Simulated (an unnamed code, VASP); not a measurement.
# Two plane-wave programs on Cd2SnO3

File INCAR:

```
PREC = Accurate ; ENCUT = 520
EDIFF = 1E-6 ; ISMEAR = 0
SIGMA = 0.1 ; LREAL = False
LASPH = True ; NELM = 100
ALGO = Normal ; ISIF = 2
LWAVE = False ; LCHARG = False
GGA = PE ; NBANDS = 37
```

Contents of KPOINTS:

```
regular mesh
0
Gamma
  6 6 2
```

File POSCAR:

```
Cd2SnO3
1.0
    3.4799084700      0.0000000000      0.0000000000
    0.0000000000      3.4799084700      0.0000000000
    0.0000000000      0.0000000000      8.4829479400
Cd Sn O
2 1 3
Direct
    0.0000000000      0.0000000000      0.0094770000
    0.5000000000      0.5000000000      0.4938240100
    0.5000000000      0.5000000000      0.1658110000
    0.0000000000      0.0000000000      0.6709480300
    0.0000000000      0.0000000000      0.3257620000
    0.5000000000      0.5000000000      0.8341779700
```

Input for the unnamed code:

```yaml
crystal:
  lattice:
    - [3.47990847, 0.0, 0.0]
    - [0.0, 3.47990847, 0.0]
    - [0.0, 0.0, 8.48294794]
  atoms:
    - { symbol: Cd, position: [0.0, 0.0, 0.009477] }
    - { symbol: Cd, position: [0.5, 0.5, 0.49382401] }
    - { symbol: Sn, position: [0.5, 0.5, 0.165811] }
    - { symbol: O, position: [0.0, 0.0, 0.67094803] }
    - { symbol: O, position: [0.0, 0.0, 0.325762] }
    - { symbol: O, position: [0.5, 0.5, 0.83417797] }
basis:
  ecutwfc: 420
kpoints:
  mp_grid: { grid: [6, 6, 2] }
hamiltonian:
  xc: pbe
scf:
  occupations: { method: gaussian, width: 0.1 }
  lower_state_search: "off"
output:
  forces: true
  stress: true
  eigenvalues: true
```

Change from the starting cell: species swapped into the Dy2CuAg3 type (P4mm, No. 99).

Alike in both runs: task single point; functional PBE; k mesh 6 × 6 × 2; occupations gaussian, width 0.1 eV; no spin polarisation.

|  | VASP | unnamed code |
| --- | --- | --- |
| version | VASP 6.6.1 | unnamed code |
| potentials or method | VASP PAW PBE potentials, release 64 (Cd, Sn_d, O) | scalar-relativistic, plane waves, PAW |
| plane-wave cutoff (eV) | 520 | 420 |
| valence electrons in the cell | 56 | 72 |

|  | VASP | unnamed code | unnamed code less VASP |
| --- | --- | --- | --- |
| gap on the k mesh at the Fermi level (eV) | none | none | - |
| pressure (GPa) | -5.9 | -6.2 | -0.22 |
| traceless stress, the component that is largest in VASP (GPa) | -4.53 | -4.57 | -0.045 |
| rms of the force components (eV/Å) | 1.264 | 1.261 | -0.0023 |

Atom by atom the forces differ by 0.009 eV/Å (rms over components). A gap of «none» marks a metal or a gap that the smearing closes. The functional is the same, so the differences come from potentials, cutoffs and numerics. VASP's potentials hold 56 valence electrons a cell and the unnamed code's 72, so a difference there can come from the potentials and not from the codes.

The k mesh is coarse, so the values compare programs but aren't converged.

Run times:

|  | unnamed code | VASP |
| --- | --- | --- |
| wall time | 6.9 s | not given |
| run on | 1 thread | 1 core |
| processor | Intel Xeon at 2.7 GHz | virtual AMD Turin |
| launch command | `dft run input.yaml --threads 1 --pin off --max-ram 2560MiB --backend cpu --events-out ev --progress --plain --runs-dir out` | `mpirun -np 1 vasp_std > vasp.out` |

Each time is that of a single run on a shared host, so it is rough. A run may also have computed things that aren't shown. The unnamed code was a development build. These times show the scale of the cost.
